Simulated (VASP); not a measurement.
A run of VASP 6.6.1 is set up as follows.

The input INCAR:

```
PREC = Accurate
ENCUT = 500
EDIFF = 1E-6
ISMEAR = -1
SIGMA = 0.03
LREAL = False
LASPH = True
NELM = 120
ALGO = Normal
ISIF = 2
LWAVE = False
LCHARG = False
GGA = PS
NBANDS = 18
GGA_COMPAT = False
```

The input KPOINTS:

```
Automatic mesh
0
Gamma
  14 14 8
```

Contents of POSCAR:

```
Au
1.0
    2.8999984104      0.0000000000      0.0000000000
   -1.4499992052      2.5114722944      0.0000000000
    0.0000000000      0.0000000000      5.0264000000
Au
2
Direct
    0.3333333333      0.6666666667      0.7500000000
    0.6666666667      0.3333333333      0.2500000000
```

Potentials or basis: VASP PAW PBE potentials, release 64 (Au).

The run is started by

```sh
$ cat potpaw_PBE.64/Au/POTCAR > POTCAR
$ mpirun -np 1 vasp_std > vasp.out
```

(1) Estimate the band gap on the k mesh.

(2) What does it give for the pressure?

Answers

(1) zero (bands 11 and 12 overlap by 6.21 eV).

(2) -9.8 GPa.

Caveat: the cell differs from its parent crystal (zz strain of +3 %); the cell stands under tension; the PAW data sets were made with another functional, which shifts forces and pressure a little; spin-orbit coupling is left out, which moves the levels of the heavy elements.

The PBEsol single point behind this (2 atoms in its input) took 51 s of wall time on one MPI rank of Intel Xeon 8481C. The host was shared with other jobs, which can slow a run.
